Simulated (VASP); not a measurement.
# CmSi (Pm-3m) in VASP: single point with PBE+U

Aim: the single point of CmSi with PBE+U.

Program: VASP 6.6.1. These are calculated values, not measurements. Logs are shortened: lines on timing, memory, paths and dates and some standing lists are left out, and cuts for length are marked.

## (1) The cell of the first run

The structure is cubic, space group Pm-3m (No. 221). Conventional cell: a = 3.597 Å, b = 3.597 Å, c = 3.597 Å, α = 90.00°, β = 90.00°, γ = 90.00°. Within 4.1 Å of Cm (site symmetry m-3m) lie 8 Si at 3.11 Å and 6 Cm at 3.60 Å. Within 4.1 Å of Si (site symmetry m-3m) lie 8 Cm at 3.11 Å and 6 Si at 3.60 Å.

## (2) Single point, PBE+U

Contents of INCAR:

```
PREC = Accurate
ENCUT = 520
EDIFF = 1E-6
ISMEAR = 0
SIGMA = 0.05
LREAL = F
LASPH = T
NELM = 150
ALGO = Normal
ISIF = 2
LWAVE = F
LCHARG = F
LMAXMIX = 6
LDAU = T
LDAUTYPE = 2
LDAUL = 3 -1
LDAUU = 4 0
LDAUJ = 0 0
LDAUPRINT = 1
GGA = PE
NBANDS = 18
```

Contents of KPOINTS:

```
regular mesh
0
Gamma
  8 8 8
```

Contents of POSCAR:

```
CmSi
1.0
    3.5965916743      0.0000000000      0.0000000000
    0.0000000000      3.5965916743      0.0000000000
    0.0000000000      0.0000000000      3.5965916743
Cm Si
1 1
Direct
    0.0000000000      0.0000000000      0.0000000000
    0.5000000000      0.5000000000      0.5000000000
```

Potentials or basis: VASP PAW PBE potentials, release 64 (Cm, Si).

Started as:

```
$ cat potpaw_PBE.64/Cm/POTCAR potpaw_PBE.64/Si/POTCAR > POTCAR
$ mpirun -np 1 vasp_std > vasp.out
```

OUTCAR:

```text
PREC = Accurate
   ENCUT = 520
   EDIFF = 1E-6
   ISMEAR = 0
   LREAL = F
   LASPH = T
   NELM = 150
   ISIF = 2
   GGA = PE

 ion  position               nearest neighbor table
   1  0.000  0.000  0.000-   2 3.11   2 3.11   2 3.11   2 3.11   2 3.11   2 3.11   2 3.11   2 3.11

   2  0.500  0.500  0.500-   1 3.11   1 3.11   1 3.11   1 3.11   1 3.11   1 3.11   1 3.11   1 3.11

  LATTYP: Found a simple cubic cell.
 ALAT       =     3.5965916743

  Lattice vectors:

 A1 = (   3.5965916743,   0.0000000000,   0.0000000000)
 A2 = (   0.0000000000,   3.5965916743,   0.0000000000)
 A3 = (   0.0000000000,   0.0000000000,   3.5965916743)

Analysis of symmetry for initial positions (statically):
=====================================================================
 Subroutine PRICEL returns:
 Original cell was already a primitive cell.

 Routine SETGRP: Setting up the symmetry group for a
 simple cubic supercell.

 Subroutine GETGRP returns: Found 48 space group operations
 (whereof 48 operations were pure point group operations)
 out of a pool of 48 trial point group operations.

The static configuration has the point symmetry O_h .

Analysis of symmetry for dynamics (positions and initial velocities):
=====================================================================
 Subroutine PRICEL returns:
 Original cell was already a primitive cell.

 Routine SETGRP: Setting up the symmetry group for a
 simple cubic supercell.

 Subroutine GETGRP returns: Found 48 space group operations
 (whereof 48 operations were pure point group operations)
[... 175 lines left out ...]
  o =  0.0128  v = -0.0000 -0.0000  0.0001 -0.0000  0.7906 -0.0022  0.6124  0.0000  0.0000  0.0000  0.0000  0.0000  0.0000  0.0000      0.0000  0.0000  0.0000  0.0000  0.0000  0.0000  0.0000  0.0000  0.0000  0.0000  0.0000  0.0000  0.0000  0.0000
  o =  0.0128  v =  0.0000  0.0000  0.0000  0.0000  0.0000  0.0000  0.0000 -0.0000 -0.0000  0.0001 -0.0000  0.7906 -0.0022  0.6124      0.0000  0.0000  0.0000  0.0000  0.0000  0.0000  0.0000  0.0000  0.0000  0.0000  0.0000  0.0000  0.0000  0.0000
  o =  0.8742  v =  0.0000  0.0000  0.0000  0.0000  0.0000  0.0000  0.0000 -0.0000  1.0000  0.0000 -0.0000 -0.0000 -0.0000  0.0000      0.0000  0.0000  0.0000  0.0000  0.0000  0.0000  0.0000  0.0000  0.0000  0.0000  0.0000  0.0000  0.0000  0.0000
  o =  0.8742  v = -0.0000  1.0000  0.0000 -0.0000 -0.0000 -0.0000  0.0000  0.0000  0.0000  0.0000  0.0000  0.0000  0.0000  0.0000      0.0000  0.0000  0.0000  0.0000  0.0000  0.0000  0.0000  0.0000  0.0000  0.0000  0.0000  0.0000  0.0000  0.0000
  o =  0.9435  v = -0.0000 -0.0000  0.0000 -1.0000 -0.0033  0.0000  0.0042  0.0000  0.0000  0.0000  0.0000  0.0000  0.0000  0.0000      0.0000  0.0000  0.0000  0.0000  0.0000  0.0000  0.0000  0.0000  0.0000  0.0000  0.0000  0.0000  0.0000  0.0000
  o =  0.9435  v =  0.0000  0.0000  0.0000  0.0000  0.0000  0.0000  0.0000 -0.0000 -0.0000  0.0000 -1.0000 -0.0033  0.0000  0.0042      0.0000  0.0000  0.0000  0.0000  0.0000  0.0000  0.0000  0.0000  0.0000  0.0000  0.0000  0.0000  0.0000  0.0000
  o =  0.9435  v =  0.0000  0.0000  0.0000  0.0000  0.0000  0.0000  0.0000  0.0000  0.0000 -0.0000 -0.0053  0.6124  0.0000 -0.7906      0.0000  0.0000  0.0000  0.0000  0.0000  0.0000  0.0000  0.0000  0.0000  0.0000  0.0000  0.0000  0.0000  0.0000
  o =  0.9435  v =  0.0000  0.0000 -0.0000 -0.0053  0.6124  0.0000 -0.7906  0.0000  0.0000  0.0000  0.0000  0.0000  0.0000  0.0000      0.0000  0.0000  0.0000  0.0000  0.0000  0.0000  0.0000  0.0000  0.0000  0.0000  0.0000  0.0000  0.0000  0.0000
  o =  0.9435  v =  0.0000  0.0000  0.0000  0.0000  0.0000  0.0000  0.0000  0.7906  0.0000  0.6124 -0.0000  0.0000 -0.0000 -0.0000      0.0000  0.0000  0.0000  0.0000  0.0000  0.0000  0.0000  0.0000  0.0000  0.0000  0.0000  0.0000  0.0000  0.0000
  o =  0.9435  v =  0.7906  0.0000  0.6124 -0.0000  0.0000 -0.0000 -0.0000  0.0000  0.0000  0.0000  0.0000  0.0000  0.0000  0.0000      0.0000  0.0000  0.0000  0.0000  0.0000  0.0000  0.0000  0.0000  0.0000  0.0000  0.0000  0.0000  0.0000  0.0000

 number of electron      21.9999997 magnetization

 Free energy of the ion-electron system (eV)
  ---------------------------------------------------
  ext. energy  EPLUGINS =         0.00000000
  ---------------------------------------------------
  free energy    TOTEN  =       -17.35427843 eV

  energy without entropy =      -17.35299360  energy(sigma->0) =      -17.35363602

 E-fermi :   8.6123     XC(G=0): -10.8970

 val. band max:        8.5695158826   @ k =   0.3750   0.1250   0.0000
 cond. band min:       8.6337419905   @ k =   0.2500   0.2500   0.2500
 fundamental gap:      0.0642261079
 Fermi energy:         8.6123312722

 k-point     1 :       0.0000    0.0000    0.0000
  band No.  band energies     occupation
      1     -40.0239      2.00000
      2     -10.3083      2.00000
      3     -10.3082      2.00000
      4     -10.3082      2.00000
      5      -0.5436      2.00000
      6       7.4586      2.00000
[... 481 lines left out ...]
      5       1.8447      2.00000
      6       6.3686      2.00000
[... 10 lines left out ...]
     17      12.3520      0.00000
     18      12.5388      0.00000

 [... further k-points ...]

------------------------ aborting loop because EDIFF is reached ----------------------------------------

  FORCE on cell =-STRESS in cart. coord.  units (eV):
  Direction    XX          YY          ZZ          XY          YZ          ZX
  --------------------------------------------------------------------------------------
  -------------------------------------------------------------------------------------
  Total       -1.9897490     -1.9897490     -1.9897490      0.0000000      0.0000000     -0.0000000
  in kB      -68.5228577    -68.5228577    -68.5228577      0.0000000      0.0000000     -0.0000000
  external PRESSURE =     -68.5228577 kB  Pullay stress =       0.0000000 kB

 VOLUME and BASIS-vectors are now :
 -----------------------------------------------------------------------------
  energy-cutoff  :      520.00
  volume of cell :       46.52
      direct lattice vectors                 reciprocal lattice vectors
     3.596591674  0.000000000  0.000000000     0.278041015  0.000000000  0.000000000
     0.000000000  3.596591674  0.000000000     0.000000000  0.278041015  0.000000000
     0.000000000  0.000000000  3.596591674     0.000000000  0.000000000  0.278041015

 POSITION                                       TOTAL-FORCE (eV/Angst)
 -----------------------------------------------------------------------------------
      0.00000      0.00000      0.00000         0.000000      0.000000      0.000000
      1.79830      1.79830      1.79830         0.000000      0.000000      0.000000
 -----------------------------------------------------------------------------------
    total drift:                               -0.000000     -0.000000     -0.000000

  FREE ENERGIE OF THE ION-ELECTRON SYSTEM (eV)
  ---------------------------------------------------
  free  energy   TOTEN  =       -17.3542784325 eV

  energy  without entropy=      -17.3529935999  energy(sigma->0) =      -17.35363602
```

Wall time 28 s (1 thread of Intel Xeon 6975P-C (Granite Rapids), shared host); peak memory 0.19 GiB.

What came out:

| Property | Result |
| --- | --- |
| Free energy | -17.3543 eV |
| Pressure | -6.9 GPa |
| Band gap on the k mesh | zero (bands 11 and 12 overlap by 1.18 eV) |

Levels at points of the mesh, in eV from the Fermi level:
```tsv
k point	band 8	band 9	band 10	band 11	band 12	band 13	band 14	band 15
(0.00, 0.00, 0.00)	-1.15	-0.97	-0.06	-0.06	2.61	2.61	2.61	2.63
(0.50, 0.00, 0.00)	-1.07	-0.78	-0.78	0.41	0.41	1.34	1.88	2.81
(0.50, 0.50, 0.00)	-1.44	-0.84	-0.84	-0.64	-0.27	2.99	2.99	3.06
(0.50, 0.50, 0.50)	-3.17	-0.98	-0.98	-0.98	-0.47	2.99	2.99	2.99
```

Eigenvalues of the final occupation matrices:
```tsv
site	spin	trace	eigenvalues
site 1 f	1	3.74	0.01 0.01 0.01 0.87 0.94 0.94 0.94
site 1 f	2	3.74	0.01 0.01 0.01 0.87 0.94 0.94 0.94
```

Caveat: the cell stands under tension; spin-orbit coupling is left out, which moves the levels of the heavy elements; U without spin polarisation on a metal has little footing; the U is typed as a test and isn't derived for this compound. Spin polarisation is off, so any magnetic state and its effect on volume and gap are missing.

The gap in the log of VASP goes by the Fermi energy; the results here count the filled bands.